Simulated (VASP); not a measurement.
# Mn (P6/mmm) in VASP: notebook

Runs on Mn. Level: PBEsol. Tasks: single point.

All numbers are computed with VASP 6.6.1; they aren't measurements. Logs are shortened: lines on timing, memory, paths and dates and some standing lists are left out, and cuts for length are marked.

## 1. The cell of the first run

Symmetry: P6/mmm, No. 191, hexagonal system. Conventional cell: a = 3.857 Å, b = 3.857 Å, c = 2.421 Å, α = 90.00°, β = 90.00°, γ = 120.00°. Within 3.2 Å of Mn (site symmetry 6/mmm) lie 14 Mn at 2.42 to 2.53 Å. Mn (site symmetry -6m2) has 11 Mn at 2.23 to 2.53 Å within 2.9 Å.

This isn't the form of Mn at room conditions, which is a 58-atom cubic cell.

## 2. Single point, PBEsol (10.40 Å³/atom)

File INCAR:

```
ALGO = Normal
EDIFF = 1E-6
ENCUT = 520
GGA = PS
ISIF = 2
ISMEAR = -1
LASPH = True
LCHARG = False
LREAL = False
LWAVE = False
NBANDS = 26
NELM = 80
PREC = Accurate
SIGMA = 0.1
```

File KPOINTS:

```
k-points
0
Gamma
  11 11 15
```

File POSCAR:

```
Mn
1.0
    3.8570464222      0.0000000000      0.0000000000
   -1.9285232111      3.3403001852      0.0000000000
    0.0000000000      0.0000000000      2.4209953988
Mn
3
Direct
    0.0000000000      1.0000000000      0.0000000000
    0.3333333333      0.6666666667      0.5000000000
    0.6666666667      0.3333333333      0.5000000000
```

Potentials or basis: VASP PAW PBE potentials, release 64 (Mn_pv).

The run is started by

```bash
$ cat potpaw_PBE.64/Mn_pv/POTCAR > POTCAR
$ mpirun -np 1 vasp_std > vasp.out
```

OUTCAR:

```text
EDIFF = 1E-6
   ENCUT = 520
   GGA = PS
   ISIF = 2
   ISMEAR = -1
   LASPH = True
   LREAL = False
   NELM = 80
   PREC = Accurate

 ion  position               nearest neighbor table
   1  0.000  0.000  0.000-   2 2.53   3 2.53   2 2.53   3 2.53   2 2.53   2 2.53   3 2.53   3 2.53
                             3 2.53   3 2.53   2 2.53   2 2.53
   2  0.333  0.667  0.500-   3 2.23   3 2.23   3 2.23   1 2.53   1 2.53   1 2.53   1 2.53   1 2.53
                             1 2.53
   3  0.667  0.333  0.500-   2 2.23   2 2.23   2 2.23   1 2.53   1 2.53   1 2.53   1 2.53   1 2.53
                             1 2.53

  LATTYP: Found a hexagonal cell.
 ALAT       =     3.8570464222
 C/A-ratio  =     0.6276811668

  Lattice vectors:

 A1 = (   3.8570464222,   0.0000000000,   0.0000000000)
 A2 = (  -1.9285232111,   3.3403001852,   0.0000000000)
 A3 = (   0.0000000000,   0.0000000000,   2.4209953988)

Analysis of symmetry for initial positions (statically):
=====================================================================
 Subroutine PRICEL returns:
 Original cell was already a primitive cell.

 Routine SETGRP: Setting up the symmetry group for a
 hexagonal supercell.

 Subroutine GETGRP returns: Found 24 space group operations
 (whereof 24 operations were pure point group operations)
 out of a pool of 24 trial point group operations.

The static configuration has the point symmetry D_6h.

Analysis of symmetry for dynamics (positions and initial velocities):
=====================================================================
 Subroutine PRICEL returns:
 Original cell was already a primitive cell.

 Routine SETGRP: Setting up the symmetry group for a
 hexagonal supercell.

 Subroutine GETGRP returns: Found 24 space group operations
 (whereof 24 operations were pure point group operations)
 out of a pool of 24 trial point group operations.

The dynamic configuration has the point symmetry D_6h.

 Subroutine INISYM returns: Found 24 space group operations
 (whereof 24 operations are pure point group operations),
 and found     1 'primitive' translations

----------------------------------------------------------------------------------------

                                     Primitive cell

  volume of cell :      31.1914

  direct lattice vectors                    reciprocal lattice vectors
     3.857046422  0.000000000  0.000000000     0.259265741  0.149687146  0.000000000
    -1.928523211  3.340300185  0.000000000     0.000000000  0.299374291  0.000000000
     0.000000000  0.000000000  2.420995399     0.000000000  0.000000000  0.413053243

  length of vectors
     3.857046422  3.857046422  2.420995399     0.299374291  0.299374291  0.413053243

  position of ions in fractional coordinates (direct lattice)
     0.000000000  0.000000000  0.000000000
     0.333333333  0.666666667  0.500000000
     0.666666667  0.333333333  0.500000000

  ion indices of the primitive-cell ions
   primitive index   ion index
                 1           1
                 2           2
                 3           3

----------------------------------------------------------------------------------------

 KPOINTS: k-points

Automatic generation of k-mesh.
 Grid dimensions read from file:
 generate k-points for:   11   11   15

 Generating k-lattice:

  Cartesian coordinates                     Fractional coordinates (reciprocal lattice)
     0.023569613  0.013607922  0.000000000     0.090909091  0.000000000  0.000000000
     0.000000000  0.027215845  0.000000000     0.000000000  0.090909091  0.000000000
     0.000000000  0.000000000  0.027536883     0.000000000  0.000000000  0.066666667

  Length of vectors
     0.027215845  0.027215845  0.027536883

  Shift w.r.t. Gamma in fractional coordinates (k-lattice)
     0.000000000  0.000000000  0.000000000

 Subroutine IBZKPT returns following result:
 ===========================================

 Found    128 irreducible k-points:

 Following reciprocal coordinates:
            Coordinates               Weight
  0.000000  0.000000  0.000000      1.000000
  0.090909  0.000000  0.000000      6.000000
  0.181818  0.000000  0.000000      6.000000
  0.272727  0.000000  0.000000      6.000000
  0.363636  0.000000  0.000000      6.000000
  0.454545  0.000000  0.000000      6.000000
[... 16 lines left out ...]
  0.090909  0.090909  0.066667     12.000000
  0.181818  0.090909  0.066667     24.000000
 [... further k-points ...]
   k-points           NKPTS =    128   k-points in BZ     NKDIM =    128   number of bands    NBANDS=     26
   number of dos      NEDOS =    301   number of ions     NIONS =      3
   total plane-waves  NPLWV =  16200
   dimension x,y,z NGX =    30 NGY =   30 NGZ =   18
   dimension x,y,z NGXF=    60 NGYF=   60 NGZF=   36
   ions per type =               3
   NGX,Y,Z   is equivalent  to a cutoff of  12.93, 12.93, 12.36 a.u.
   NGXF,Y,Z  is equivalent  to a cutoff of  25.86, 25.86, 24.72 a.u.
 SYSTEM =  unknown system
   PREC   = accura    normal or accurate (medium, high low for compatibility)
   ISTART =      0    job   : 0-new  1-cont  2-samecut
   ICHARG =      2    charge: 1-file 2-atom 10-const
   ISPIN  =      1    spin polarized calculation?
   LNONCOLLINEAR =      F non collinear calculations
   LSORBIT =      F    spin-orbit coupling
   LASPH  =      T    aspherical Exc in radial PAW
   ENCUT  =  520.0 eV  38.22 Ry    6.18 a.u.   7.17  7.17  4.50*2*pi/ulx,y,z
   NELM   =     80;   NELMIN=  2; NELMDL= -5     # of ELM steps
   EDIFF  = 0.1E-05   stopping-criterion for ELM
   LREAL  =      F    real-space projection
   EDIFFG = 0.1E-04   stopping-criterion for IOM
   NSW    =      0    number of steps for IOM
   IBRION =     -1    ionic relax: 0-MD 1-quasi-New 2-CG
   NFREE  =      0    steps in history (QN), initial steepest desc. (CG)
   ISIF   =      2    stress and relaxation
   ISYM   =      2    0-nonsym 1-usesym 2-fastsym
   POTIM  = 0.5000    time-step for ionic-motion
   TEBEG  =    0.0;   TEEND  =   0.0 temperature during run
   PSTRESS=    0.0 pullay stress
   NELECT =      39.0000    total number of electrons
   NUPDOWN=      -1.0000    fix difference up-down
   EMIN   =  10.00;   EMAX   =-10.00  energy-range for DOS
   EFERMI =   0.00;   METHOD = LEGACY
   ISMEAR =    -1;   SIGMA  =   0.10  broadening in eV -4-tet -1-fermi 0-gaus
   EFERMI_NEDOS =   21; number of points for ismear=-14 and -15
   IALGO  =     38    algorithm
   IMIX   =      4    mixing-type and parameters
     AMIX     =   0.40;   BMIX     =  1.00
     AMIX_MAG =   1.60;   BMIX_MAG =  1.00
  volume/ion in A,a.u.               =      10.40        70.16
  Fermi-wavevector in a.u.,A,eV,Ry     =   1.763674  3.332860 42.321537  3.110545
  Thomas-Fermi vector in A             =   2.831803
   LORBIT       =      0    0 simple, 1 ext, 2 COOP (PROOUT), +10 PAW based schemes
   GGA     = PS    functional components
   LHFCALC =     F    Hartree Fock is set to
   AEXX    =    0.0000 exact exchange contribution
   IVDW    =     0    specifies the selected vdW correction
   LEPSILON=     F    determine dielectric tensor
   LRPA    =     F    only Hartree local field effects (RPA)
 non-spin polarized calculation
  energy-cutoff  :      520.00
  volume of cell :       31.19
 maximum number of plane-waves:       859
 NGX is ok and might be reduce to    30
   NGX = 15   NGY = 15   NGZ =  9

 number of electron      39.0000085 magnetization

 Free energy of the ion-electron system (eV)
  ---------------------------------------------------
  ext. energy  EPLUGINS =         0.00000000
  ---------------------------------------------------
  free energy    TOTEN  =       -29.03832923 eV

  energy without entropy =      -28.93369952  energy(sigma->0) =      -28.98601437

 E-fermi :  10.7527     XC(G=0): -14.3765

 val. band max:       10.7473394061   @ k =   0.4545   0.0909   0.0000
 cond. band min:      10.7600431293   @ k =   0.1818   0.0909   0.0667
 fundamental gap:      0.0127037232
 Fermi energy:        10.7527082329

 k-point     1 :       0.0000    0.0000    0.0000
  band No.  band energies     occupation
      1     -37.3993      2.00000
      2     -37.3993      2.00000
      3     -37.0399      2.00000
      4     -37.0399      2.00000
      5     -36.8982      2.00000
      6     -36.6880      2.00000
[... 18 lines left out ...]
     25      12.7886      0.00000
     26      19.7818      0.00000

 k-point     2 :       0.0909    0.0000    0.0000
  band No.  band energies     occupation
      1     -37.4187      2.00000
      2     -37.4031      2.00000
      3     -37.0162      2.00000
      4     -37.0115      2.00000
      5     -36.8930      2.00000
      6     -36.6909      2.00000
[... 18 lines left out ...]
     25      12.7724      0.00000
     26      18.0900      0.00000

 k-point     3 :       0.1818    0.0000    0.0000
  band No.  band energies     occupation
      1     -37.4623      2.00000
      2     -37.4012      2.00000
      3     -36.9596      2.00000
      4     -36.9431      2.00000
      5     -36.8781      2.00000
      6     -36.6992      2.00000
[... 18 lines left out ...]
     25      12.7227      0.00000
     26      16.3852      0.00000

 k-point     4 :       0.2727    0.0000    0.0000
  band No.  band energies     occupation
      1     -37.5087      2.00000
      2     -37.3747      2.00000
      3     -36.8923      2.00000
      4     -36.8650      2.00000
      5     -36.8551      2.00000
      6     -36.7573      2.00000
[... 18 lines left out ...]
     25      12.6374      0.00000
     26      14.8874      0.00000
[... 496 lines left out ...]
      1     -37.5577      2.00000
      2     -37.2510      2.00000
      3     -36.9931      2.00000
      4     -36.8266      2.00000
      5     -36.7875      2.00000
      6     -36.7762      2.00000
[... 18 lines left out ...]
     25      12.7645      0.00000
     26      12.9332      0.00000

 k-point    23 :       0.0909    0.0909    0.0667
  band No.  band energies     occupation
      1     -37.4421      2.00000
      2     -37.4029      2.00000
      3     -36.9688      2.00000
      4     -36.9672      2.00000
      5     -36.8988      2.00000
      6     -36.7171      2.00000
[... 18 lines left out ...]
     25      12.7055      0.00000
     26      17.1252      0.00000

 k-point    24 :       0.1818    0.0909    0.0667
  band No.  band energies     occupation
      1     -37.4796      2.00000
      2     -37.3926      2.00000
      3     -36.9160      2.00000
      4     -36.9056      2.00000
      5     -36.8652      2.00000
      6     -36.7374      2.00000
[... 18 lines left out ...]
     25      12.6475      0.00000
     26      15.6099      0.00000

 [... further k-points ...]

------------------------ aborting loop because EDIFF is reached ----------------------------------------

  FORCE on cell =-STRESS in cart. coord.  units (eV):
  Direction    XX          YY          ZZ          XY          YZ          ZX
  --------------------------------------------------------------------------------------
  -------------------------------------------------------------------------------------
  Total        0.0148131      0.0148131      0.0187634      0.0000000     -0.0000000     -0.0000000
  in kB        0.7608891      0.7608891      0.9638020      0.0000000     -0.0000000     -0.0000000
  external PRESSURE =       0.8285267 kB  Pullay stress =       0.0000000 kB

 VOLUME and BASIS-vectors are now :
 -----------------------------------------------------------------------------
  energy-cutoff  :      520.00
  volume of cell :       31.19
      direct lattice vectors                 reciprocal lattice vectors
     3.857046422  0.000000000  0.000000000     0.259265741  0.149687146  0.000000000
    -1.928523211  3.340300185  0.000000000     0.000000000  0.299374291  0.000000000
     0.000000000  0.000000000  2.420995399     0.000000000  0.000000000  0.413053243

 POSITION                                       TOTAL-FORCE (eV/Angst)
 -----------------------------------------------------------------------------------
      0.00000      0.00000      0.00000        -0.000000      0.000000      0.000000
     -0.00000      2.22687      1.21050         0.000000      0.000000      0.000000
      1.92852      1.11343      1.21050        -0.000000     -0.000000      0.000000
 -----------------------------------------------------------------------------------
    total drift:                               -0.000000      0.000000      0.000000

  FREE ENERGIE OF THE ION-ELECTRON SYSTEM (eV)
  ---------------------------------------------------
  free  energy   TOTEN  =       -29.0383292338 eV

  energy  without entropy=      -28.9336995159  energy(sigma->0) =      -28.98601437
```

Wall time 2.8 min (1 thread of Intel Xeon 8259CL, shared host); peak memory 0.2 GiB.

What came out:

```
Free energy            : -29.0383 eV
Pressure               : 0.1 GPa
Band gap on the k mesh : zero (an odd number of electrons rules out a gap without spin polarisation)
```

Levels at points of the mesh, in eV from the Fermi level:
| k point | band 16 | band 17 | band 18 | band 19 | band 20 | band 21 | band 22 | band 23 |
| --- | --- | --- | --- | --- | --- | --- | --- | --- |
| (0.00, 0.00, 0.00) | -1.78 | -1.18 | -0.58 | -0.58 | -0.12 | -0.12 | -0.01 | -0.01 |

Caveat: the PAW data sets were made with another functional, which shifts forces and pressure a little; the run has no spin polarisation.

## 3. Single point, PBEsol (10.81 Å³/atom)

This run uses another cell than the first one, of 10.81 Å³/atom.

File INCAR:

```
SYSTEM = Mn
PREC = Accurate
ENCUT = 520
EDIFF = 1E-6
ISMEAR = -1
SIGMA = 0.1
LREAL = .FALSE.
LASPH = .TRUE.
NELM = 100
ALGO = Normal
ISIF = 2
LWAVE = .FALSE.
LCHARG = .FALSE.
GGA = PS
NBANDS = 26
```

File KPOINTS:

```
regular mesh
0
G
  11 11 15
  0 0 0
```

File POSCAR:

```
Mn
1.0
    3.9078028536      0.0000000000      0.0000000000
   -1.9539014268      3.3842565443      0.0000000000
    0.0000000000      0.0000000000      2.4528542549
Mn
3
Direct
    0.0000000000      1.0000000000      0.0000000000
    0.3333333333      0.6666666667      0.5000000000
    0.6666666667      0.3333333333      0.5000000000
```

Potentials or basis: VASP PAW PBE potentials, release 64 (Mn_pv).

The run is started by

```bash
$ cat potpaw_PBE.64/Mn_pv/POTCAR > POTCAR
$ mpirun -np 1 vasp_std > vasp.out
```

Run time: 2.9 min. Hardware: 1 thread of Intel Xeon 8259CL, shared host; peak memory 0.2 GiB.

It converged, with:

```yaml
Free_energy: -28.9950 eV
Pressure: -10.8 GPa
Band_gap_on_the_k_mesh: zero (an odd number of electrons rules out a gap without spin polarisation)
```

Stress tensor (GPa, compression positive):
```
-11.11   0.00   0.00
  0.00 -11.11   0.00
  0.00   0.00 -10.28
```

Levels at points of the mesh, in eV from the Fermi level:
| k point | band 16 | band 17 | band 18 | band 19 | band 20 | band 21 | band 22 | band 23 |
| --- | --- | --- | --- | --- | --- | --- | --- | --- |
| (0.00, 0.00, 0.00) | -1.70 | -1.12 | -0.54 | -0.54 | -0.11 | -0.11 | 0.00 | 0.00 |

Caveat: the cell stands under tension; the PAW data sets were made with another functional, which shifts forces and pressure a little; the run has no spin polarisation. Spin polarisation is off, so any magnetic state and its effect on volume and gap are missing.
